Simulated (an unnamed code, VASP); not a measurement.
One calculation of Te2Mo, two programs

File POSCAR:

```
Te2Mo
1.0
    3.4189070332      0.0000000000      0.0000000000
   -1.7094535166      2.9608603440      0.0000000000
    0.0000000000      0.0000000000     31.5341825584
Mo Te
1 2
Direct
    0.3333333333      0.6666666667      0.2854045759
    0.6666666667      0.3333333333      0.3438544639
    0.6666666667      0.3333333333      0.2269546880
```

INCAR.step1

```
PREC     = Accurate       # precision mode
ENCUT    = 520            # plane-wave cutoff, eV
ISMEAR   = 0              # smearing method
SIGMA    = 0.01           # smearing width, eV
LREAL    = F              # projectors in reciprocal space
LASPH    = T              # aspherical terms in the spheres
NELM     = 80             # most SCF steps
LDIPOL   = T            
IDIPOL   = 3            
DIPOL    = 0.5 0.5 0.285
NBANDS   = 20             # bands
GGA      = PE             # functional
ALGO     = Normal         # electronic algorithm
EDIFF    = 1E-4           # SCF threshold, eV
LWAVE    = T              # write WAVECAR
LCHARG   = F              # write CHGCAR
```

INCAR.step2

```
PREC     = Accurate       # precision mode
ENCUT    = 520            # plane-wave cutoff, eV
EDIFF    = 1E-6           # SCF threshold, eV
ISMEAR   = 0              # smearing method
SIGMA    = 0.01           # smearing width, eV
LREAL    = F              # projectors in reciprocal space
LASPH    = T              # aspherical terms in the spheres
NELM     = 80             # most SCF steps
ALGO     = Normal         # electronic algorithm
ISIF     = 2              # what is computed and relaxed
LWAVE    = F              # write WAVECAR
LCHARG   = F              # write CHGCAR
LDIPOL   = T            
IDIPOL   = 3            
DIPOL    = 0.5 0.5 0.285
METAGGA  = R2SCAN         # meta-GGA
LMIXTAU  = T            
NBANDS   = 20             # bands
ISTART   = 1
```

The input KPOINTS:

```
Automatic mesh
0
Gamma
  12 12 1
```

Input for the unnamed code:

```yaml
crystal:
  lattice:
    - [3.4189070332, 0.0, 0.0]
    - [-1.7094535166, 2.960860344, 0.0]
    - [0.0, 0.0, 31.5341825584]
  atoms:
    - { symbol: Mo, position: [0.3333333333, 0.6666666667, 0.2854045759] }
    - { symbol: Te, position: [0.6666666667, 0.3333333333, 0.3438544639] }
    - { symbol: Te, position: [0.6666666667, 0.3333333333, 0.226954688] }
  periodic: [true, true, false]
kpoints:
  mp_grid: { grid: [12, 12, 1] }
  band_path:
    path:
      - [0.0, 0.0, 0.0]
      - [0.5, 0.0, 0.0]
      - [0.3333333333, 0.3333333333, 0.0]
      - [0.0, 0.5, 0.0]
      - [0.190104, 0.190104, 0.0]
    npoints: 1
hamiltonian:
  xc: r2scan
scf:
  occupations: { method: fixed }
  n_extra_bands: 4
output:
  forces: true
  stress: true
  eigenvalues: true
```

Change from the starting cell: hydrostatic strain -4.0%.

Alike in both runs: task single point; functional r2SCAN; k mesh 12 × 12 × 1; no spin polarisation.

```csv
,VASP,unnamed code
version,VASP 6.6.1,unnamed code
potentials or method,"VASP PAW PBE potentials, release 64 (Mo_sv, Te)","plane waves, PAW"
plane-wave cutoff (eV),520,500
occupations,"gaussian, width 0.01 eV",fixed
valence electrons in the cell,26,46
```

The unnamed code gave:

| Item | Value |
| --- | --- |
| gap on the k mesh at the Fermi level (eV) | 1.30 |
| rms of the force components (eV/Å) | 0.001 |

Question: What did VASP give for the same quantities?

Answer: gap on the k mesh at the Fermi level (eV): 1.30; rms of the force components (eV/Å): 0.013.

VASP's potentials were made for PBE, not for r2SCAN. Atom by atom the forces differ by 0.012 eV/Å (rms over components). VASP's potentials hold 26 valence electrons a cell and the unnamed code's 46, so a difference there can come from the potentials and not from the codes.

Neither program's run includes spin-orbit coupling.

Cost of the runs:

- unnamed code: 12 s of wall time on 4 threads of an Arm Neoverse V2, started by `dft run input.yaml --threads 4 --pin off --max-ram 5529MiB --backend cpu --events-out ev --progress --plain --runs-dir out`.

Each time is that of a single run on a host shared with other jobs, which can slow it. A time includes anything else that the run computed. The unnamed code was a development build.
